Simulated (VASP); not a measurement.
# CsI (Fm-3m) in VASP: notebook

CsI is run at these levels: PBE; tasks: single point.

Everything below comes from runs of VASP 6.6.1. Logs are shortened: lines on timing, memory, paths and dates and some standing lists are left out, and cuts for length are marked.

### Step 1. The cell of the first run

Symmetry: Fm-3m, No. 225, cubic system. The conventional cell has a = 6.130 Å, b = 6.130 Å, c = 6.130 Å, α = 90.00°, β = 90.00°, γ = 90.00°. Cs (site symmetry m-3m) has 6 I at 3.07 Å within 4.0 Å. Within 4.0 Å of I (site symmetry m-3m) lie 6 Cs at 3.07 Å.

### Step 2. Single point, PBE

The input, INCAR:

```
ALGO = Normal
EDIFF = 1E-6
ENCUT = 500
GGA = PE
GGA_COMPAT = F
ISIF = 2
ISMEAR = 0
LASPH = T
LCHARG = F
LREAL = F
LWAVE = F
NBANDS = 15
NELM = 120
PREC = Accurate
SIGMA = 0.01
```

The input, KPOINTS:

```
k-points
0
Gamma
  6 6 6
```

The input, POSCAR:

```
CsI
1.0
    0.0000000000      3.0650083006      3.0650083006
    3.0650083006      0.0000000000      3.0650083006
    3.0650083006      3.0650083006      0.0000000000
Cs I
1 1
Direct
    0.0000000000      0.0000000000      0.0000000000
    0.5000000000      0.5000000000      0.5000000000
```

Potentials or basis: VASP PAW PBE potentials, release 64 (Cs_sv, I).

Started as:

```sh
$ cat potpaw_PBE.64/Cs_sv/POTCAR potpaw_PBE.64/I/POTCAR > POTCAR
$ mpirun -np 1 vasp_std > vasp.out
```

OUTCAR:

```text
EDIFF = 1E-6
   ENCUT = 500
   GGA = PE
   ISIF = 2
   ISMEAR = 0
   LASPH = T
   LREAL = F
   NELM = 120
   PREC = Accurate

 ion  position               nearest neighbor table
   1  0.000  0.000  0.000-   2 3.07   2 3.07   2 3.07   2 3.07   2 3.07   2 3.07
   2  0.500  0.500  0.500-   1 3.07   1 3.07   1 3.07   1 3.07   1 3.07   1 3.07

  LATTYP: Found a face centered cubic cell.
 ALAT       =     6.1300166012

  Lattice vectors:

 A1 = (   0.0000000000,   3.0650083006,   3.0650083006)
 A2 = (   3.0650083006,   0.0000000000,   3.0650083006)
 A3 = (   3.0650083006,   3.0650083006,   0.0000000000)

Analysis of symmetry for initial positions (statically):
=====================================================================
 Subroutine PRICEL returns:
 Original cell was already a primitive cell.

 Routine SETGRP: Setting up the symmetry group for a
 face centered cubic supercell.

 Subroutine GETGRP returns: Found 48 space group operations
 (whereof 48 operations were pure point group operations)
 out of a pool of 48 trial point group operations.

The static configuration has the point symmetry O_h .

Analysis of symmetry for dynamics (positions and initial velocities):
=====================================================================
 Subroutine PRICEL returns:
 Original cell was already a primitive cell.

 Routine SETGRP: Setting up the symmetry group for a
 face centered cubic supercell.

 Subroutine GETGRP returns: Found 48 space group operations
 (whereof 48 operations were pure point group operations)
 out of a pool of 48 trial point group operations.

The dynamic configuration has the point symmetry O_h .

 Subroutine INISYM returns: Found 48 space group operations
 (whereof 48 operations are pure point group operations),
 and found     1 'primitive' translations

----------------------------------------------------------------------------------------

                                     Primitive cell

  volume of cell :      57.5871

  direct lattice vectors                    reciprocal lattice vectors
     0.000000000  3.065008301  3.065008301    -0.163131695  0.163131695  0.163131695
     3.065008301  0.000000000  3.065008301     0.163131695 -0.163131695  0.163131695
     3.065008301  3.065008301  0.000000000     0.163131695  0.163131695 -0.163131695

  length of vectors
     4.334576307  4.334576307  4.334576307     0.282552384  0.282552384  0.282552384

  position of ions in fractional coordinates (direct lattice)
     0.000000000  0.000000000  0.000000000
     0.500000000  0.500000000  0.500000000

  ion indices of the primitive-cell ions
   primitive index   ion index
                 1           1
                 2           2

----------------------------------------------------------------------------------------

 KPOINTS: k-points

Automatic generation of k-mesh.
 Grid dimensions read from file:
 generate k-points for:    6    6    6

 Generating k-lattice:

  Cartesian coordinates                     Fractional coordinates (reciprocal lattice)
    -0.027188616  0.027188616  0.027188616     0.166666667  0.000000000  0.000000000
     0.027188616 -0.027188616  0.027188616     0.000000000  0.166666667  0.000000000
     0.027188616  0.027188616 -0.027188616     0.000000000  0.000000000  0.166666667

  Length of vectors
     0.047092064  0.047092064  0.047092064

  Shift w.r.t. Gamma in fractional coordinates (k-lattice)
     0.000000000  0.000000000  0.000000000

 Subroutine IBZKPT returns following result:
 ===========================================

 Found     16 irreducible k-points:

 Following reciprocal coordinates:
            Coordinates               Weight
  0.000000  0.000000  0.000000      1.000000
  0.166667  0.000000  0.000000      8.000000
  0.333333  0.000000  0.000000      8.000000
  0.500000  0.000000  0.000000      4.000000
  0.166667  0.166667  0.000000      6.000000
  0.333333  0.166667  0.000000     24.000000
[... 8 lines left out ...]
 -0.333333  0.333333  0.166667     24.000000
 -0.333333  0.500000  0.166667     12.000000
   k-points           NKPTS =     16   k-points in BZ     NKDIM =     16   number of bands    NBANDS=     15
   number of dos      NEDOS =    301   number of ions     NIONS =      2
   total plane-waves  NPLWV =  32768
   dimension x,y,z NGX =    32 NGY =   32 NGZ =   32
   dimension x,y,z NGXF=    64 NGYF=   64 NGZF=   64
   ions per type =               1   1
   NGX,Y,Z   is equivalent  to a cutoff of  12.27, 12.27, 12.27 a.u.
   NGXF,Y,Z  is equivalent  to a cutoff of  24.55, 24.55, 24.55 a.u.
 SYSTEM =  unknown system
   PREC   = accura    normal or accurate (medium, high low for compatibility)
   ISTART =      0    job   : 0-new  1-cont  2-samecut
   ICHARG =      2    charge: 1-file 2-atom 10-const
   ISPIN  =      1    spin polarized calculation?
   LNONCOLLINEAR =      F non collinear calculations
   LSORBIT =      F    spin-orbit coupling
   LASPH  =      T    aspherical Exc in radial PAW
   ENCUT  =  500.0 eV  36.75 Ry    6.06 a.u.   7.90  7.90  7.90*2*pi/ulx,y,z
   NELM   =    120;   NELMIN=  2; NELMDL= -5     # of ELM steps
   EDIFF  = 0.1E-05   stopping-criterion for ELM
   LREAL  =      F    real-space projection
   EDIFFG = 0.1E-04   stopping-criterion for IOM
   NSW    =      0    number of steps for IOM
   IBRION =     -1    ionic relax: 0-MD 1-quasi-New 2-CG
   NFREE  =      0    steps in history (QN), initial steepest desc. (CG)
   ISIF   =      2    stress and relaxation
   ISYM   =      2    0-nonsym 1-usesym 2-fastsym
   POTIM  = 0.5000    time-step for ionic-motion
   TEBEG  =    0.0;   TEEND  =   0.0 temperature during run
   PSTRESS=    0.0 pullay stress
   NELECT =      16.0000    total number of electrons
   NUPDOWN=      -1.0000    fix difference up-down
   EMIN   =  10.00;   EMAX   =-10.00  energy-range for DOS
   EFERMI =   0.00;   METHOD = LEGACY
   ISMEAR =     0;   SIGMA  =   0.01  broadening in eV -4-tet -1-fermi 0-gaus
   EFERMI_NEDOS =   21; number of points for ismear=-14 and -15
   IALGO  =     38    algorithm
   IMIX   =      4    mixing-type and parameters
     AMIX     =   0.40;   BMIX     =  1.00
     AMIX_MAG =   1.60;   BMIX_MAG =  1.00
  volume/ion in A,a.u.               =      28.79       194.31
  Fermi-wavevector in a.u.,A,eV,Ry     =   1.068251  2.018701 15.526417  1.141159
  Thomas-Fermi vector in A             =   2.203893
   LORBIT       =      0    0 simple, 1 ext, 2 COOP (PROOUT), +10 PAW based schemes
   GGA     = PE    functional components
   LHFCALC =     F    Hartree Fock is set to
   AEXX    =    0.0000 exact exchange contribution
   IVDW    =     0    specifies the selected vdW correction
   LEPSILON=     F    determine dielectric tensor
   LRPA    =     F    only Hartree local field effects (RPA)
 non-spin polarized calculation
 Gauss-broadening in eV      SIGMA  =   0.01
  energy-cutoff  :      500.00
  volume of cell :       57.59
 maximum number of plane-waves:      1484
   NGX = 15   NGY = 15   NGZ = 15

 number of electron      16.0000000 magnetization

 Free energy of the ion-electron system (eV)
  ---------------------------------------------------
  ext. energy  EPLUGINS =         0.00000000
  ---------------------------------------------------
  free energy    TOTEN  =        -1.56364517 eV

  energy without entropy =       -1.56364517  energy(sigma->0) =       -1.56364517

 E-fermi :   5.7637     XC(G=0):  -9.9431

 val. band max:        5.6932078273   @ k =   0.5000   0.5000   0.0000
 cond. band min:       6.8618279321   @ k =   0.5000   0.5000   0.0000
 fundamental gap:      1.1686201047
 Fermi energy:         5.7636648358

 k-point     1 :       0.0000    0.0000    0.0000
  band No.  band energies     occupation
      1     -15.2288      2.00000
      2      -6.4868      2.00000
      3      -1.9623      2.00000
      4      -1.9623      2.00000
      5      -1.9623      2.00000
      6       4.7385      2.00000
      7       4.7385      2.00000
      8       4.7385      2.00000
      9       9.1258      0.00000
     10       9.1258      0.00000
     11       9.1258      0.00000
     12      10.4502      0.00000
     13      10.4502      0.00000
     14      10.8041      0.00000
     15      13.0453      0.00000

 k-point     2 :       0.1667    0.0000    0.0000
  band No.  band energies     occupation
      1     -15.1494      2.00000
      2      -6.8368      2.00000
      3      -1.9395      2.00000
      4      -1.9395      2.00000
      5      -1.6474      2.00000
      6       3.9447      2.00000
      7       4.1188      2.00000
      8       4.1188      2.00000
      9       9.1972      0.00000
     10       9.6450      0.00000
     11       9.6450      0.00000
     12      11.6493      0.00000
     13      11.6493      0.00000
     14      11.9593      0.00000
     15      14.4816      0.00000

 k-point     3 :       0.3333    0.0000    0.0000
  band No.  band energies     occupation
      1     -14.9800      2.00000
      2      -7.4603      2.00000
      3      -1.8827      2.00000
      4      -1.8827      2.00000
      5      -1.0573      2.00000
      6       2.7089      2.00000
      7       3.1939      2.00000
      8       3.1939      2.00000
      9       9.9763      0.00000
     10      11.1030      0.00000
     11      11.1030      0.00000
     12      13.4617      0.00000
     13      14.2919      0.00000
     14      14.2919      0.00000
     15      16.7554      0.00000
[... 199 lines left out ...]
 k-point    15 :      -0.3333    0.3333    0.1667
  band No.  band energies     occupation
      1     -14.8274      2.00000
      2      -7.3657      2.00000
      3      -3.0267      2.00000
      4      -2.8827      2.00000
      5      -1.3622      2.00000
      6       2.8065      2.00000
      7       4.5890      2.00000
      8       4.7843      2.00000
      9       9.9268      0.00000
     10      10.0916      0.00000
     11      13.9024      0.00000
     12      13.9449      0.00000
     13      14.0871      0.00000
     14      15.5165      0.00000
     15      16.8845      0.00000

 k-point    16 :      -0.3333    0.5000    0.1667
  band No.  band energies     occupation
      1     -14.8095      2.00000
      2      -7.1236      2.00000
      3      -3.5573      2.00000
      4      -3.0403      2.00000
      5      -1.7749      2.00000
      6       3.5038      2.00000
      7       5.1908      2.00000
      8       5.4681      2.00000
      9       8.2722      0.00000
     10      11.4032      0.00000
     11      12.9727      0.00000
     12      14.1041      0.00000
     13      15.0462      0.00000
     14      15.9454      0.00000
     15      16.5603      0.00000

------------------------ aborting loop because EDIFF is reached ----------------------------------------

  FORCE on cell =-STRESS in cart. coord.  units (eV):
  Direction    XX          YY          ZZ          XY          YZ          ZX
  --------------------------------------------------------------------------------------
  -------------------------------------------------------------------------------------
  Total       14.9108443     14.9108443     14.9108443     -0.0000000      0.0000000     -0.0000000
  in kB      414.8469065    414.8469065    414.8469065     -0.0000000      0.0000000     -0.0000000
  external PRESSURE =     414.8469065 kB  Pullay stress =       0.0000000 kB

 VOLUME and BASIS-vectors are now :
 -----------------------------------------------------------------------------
  energy-cutoff  :      500.00
  volume of cell :       57.59
      direct lattice vectors                 reciprocal lattice vectors
     0.000000000  3.065008301  3.065008301    -0.163131695  0.163131695  0.163131695
     3.065008301  0.000000000  3.065008301     0.163131695 -0.163131695  0.163131695
     3.065008301  3.065008301  0.000000000     0.163131695  0.163131695 -0.163131695

 POSITION                                       TOTAL-FORCE (eV/Angst)
 -----------------------------------------------------------------------------------
      0.00000      0.00000      0.00000         0.000000      0.000000     -0.000000
      3.06501      3.06501      3.06501         0.000000     -0.000000      0.000000
 -----------------------------------------------------------------------------------
    total drift:                                0.000000     -0.000000     -0.000000

  FREE ENERGIE OF THE ION-ELECTRON SYSTEM (eV)
  ---------------------------------------------------
  free  energy   TOTEN  =        -1.5636451732 eV

  energy  without entropy=       -1.5636451732  energy(sigma->0) =       -1.56364517
```

It took 17 s on 1 thread of Intel Xeon 8259CL, shared host; peak memory 0.18 GiB.

Results:

| Property | Result |
| --- | --- |
| Free energy | -1.5636 eV |
| Pressure | 41.5 GPa |
| Band gap on the k mesh | 1.17 eV, direct |

Caveat: spin-orbit coupling is left out, which moves the levels of the heavy elements.

(Part 1 of 2 ends here.)
